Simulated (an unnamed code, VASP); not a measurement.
## One calculation of PbSO, two programs

INCAR

```
ALGO = Normal
DIPOL = 0.5 0.5 0.302
EDIFF = 1E-6
ENCUT = 520
GGA = PE
GGA_COMPAT = False
IDIPOL = 3
ISIF = 2
ISMEAR = -1
LASPH = True
LCHARG = False
LDIPOL = True
LORBIT = 11
LORBMOM = True
LREAL = False
LSORBIT = True
LWAVE = False
MAGMOM = 0 0 0 0 0 0 0 0 0
NBANDS = 39
NELM = 150
PREC = Accurate
SIGMA = 0.02
```

The input KPOINTS:

```
k-points
0
Gamma
  12 12 1
```

POSCAR

```
PbSO
1.0
    3.4797493297      0.0000000000      0.0000000000
   -1.7398746649      3.0135513183      0.0000000000
    0.0000000000      0.0000000000     29.7806836792
Pb O S
1 1 1
Direct
    0.3333333333      0.6666666667      0.3100114817
    0.6666666667      0.3333333333      0.3469553807
    0.6666666667      0.3333333333      0.2496610811
```

Input for the unnamed code:

```yaml
crystal:
  lattice:
    - [3.4797493297, 0.0, 0.0]
    - [-1.7398746649, 3.0135513183, 0.0]
    - [0.0, 0.0, 29.7806836792]
  atoms:
    - { symbol: Pb, position: [0.3333333333, 0.6666666667, 0.3100114817] }
    - { symbol: O, position: [0.6666666667, 0.3333333333, 0.3469553807] }
    - { symbol: S, position: [0.6666666667, 0.3333333333, 0.2496610811] }
  periodic: [true, true, false]
kpoints:
  mp_grid: { grid: [12, 12, 1] }
  band_path:
    path:
      - [0.0, 0.0, 0.0]
      - [0.5, 0.0, 0.0]
      - [0.3333333333, 0.3333333333, 0.0]
      - [0.0666666667, 0.0666666667, 0.0]
    npoints: 1
hamiltonian:
  xc: pbe
scf:
  occupations: { method: fermi_dirac, width: 0.02 }
  n_extra_bands: 8
magnetization:
  noncollinear: true
  spin_orbit: true
output:
  forces: true
  stress: true
  eigenvalues: true
```

Alike in both runs: task single point; functional PBE; k mesh 12 × 12 × 1; occupations fermi-dirac, width 0.02 eV; non-collinear spin, spin-orbit coupling.

|  | VASP | unnamed code |
| --- | --- | --- |
| version | VASP 6.6.1 | unnamed code |
| potentials or method | VASP PAW PBE potentials, release 64 (Pb_d, O, S) | plane waves, PAW |
| plane-wave cutoff (eV) | 520 | 420 |
| valence electrons in the cell | 26 | 26 |

The unnamed code gave:

| Item | Value |
| --- | --- |
| rms of the force components (eV/Å) | 0.150 |

Estimate VASP's values.

rms of the force components (eV/Å): 0.161.

Atom by atom the forces differ by 0.011 eV/Å (rms over components). With one functional, cell and mesh, what is left measures potentials, basis and numerics.

Run times:

|  | unnamed code | VASP |
| --- | --- | --- |
| wall time | 26 s | not given |
| run on | 4 threads | 1 core |
| processor | Arm Neoverse V1 | virtual AMD Turin |
| launch command | `dft run input.yaml --threads 4 --pin off --max-ram 5529MiB --backend cpu --events-out ev --progress --plain --runs-dir out` | `mpirun -np 1 vasp_ncl > vasp.out` |

Each run was timed once on a shared host, so it is rough. A time includes anything else that the run computed. The unnamed code was a development build. These times show the scale of the cost.
